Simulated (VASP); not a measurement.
Wanted: the native input for a VASP 6.6.1 run.

```
Task                   : single point
Functional             : LDA
Potentials or basis    : VASP PAW LDA potentials, release 64 (C)
Cutoff                 : 520 eV
k mesh                 : 16 × 16 × 16
Occupations            : fermi-dirac, width 0.02 eV
Spin                   : no spin polarisation
Dipole correction      : no
Further INCAR settings : ALGO = Normal; EDIFF = 1e-06; NBANDS = 11
```

The structure of C lies in POSCAR:

```
C
1.0
    0.0000000000      1.7658745511      1.7658745511
    1.7658745511      0.0000000000      1.7658745511
    1.7658745511      1.7658745511      0.0000000000
C
2
Direct
   -0.1250000000     -0.1250000000     -0.1250000000
    0.1250000000      0.1250000000      0.1250000000
```

One way to write it, as run:

INCAR

```
PREC = Accurate
ENCUT = 520
EDIFF = 1E-6
ISMEAR = -1
SIGMA = 0.02
LREAL = False
LASPH = True
NELM = 100
ALGO = Normal
ISIF = 2
LWAVE = False
LCHARG = False
GGA = CA
NBANDS = 11
```

KPOINTS

```
regular mesh
0
Gamma
  16 16 16
```

Potentials or basis: VASP PAW LDA potentials, release 64 (C).

Run with:

```bash
$ cat potpaw_LDA.64/C/POTCAR > POTCAR
$ mpirun -np 1 vasp_std > vasp.out
```

It gave:

```
Pressure               : 1.6 GPa
Band gap on the k mesh : 4.17 eV (least direct gap 5.63 eV)
```

It took 11 s on 1 thread of AMD EPYC 7R13 Processor (Zen 3), on a shared host, peak memory 0.09 GiB.
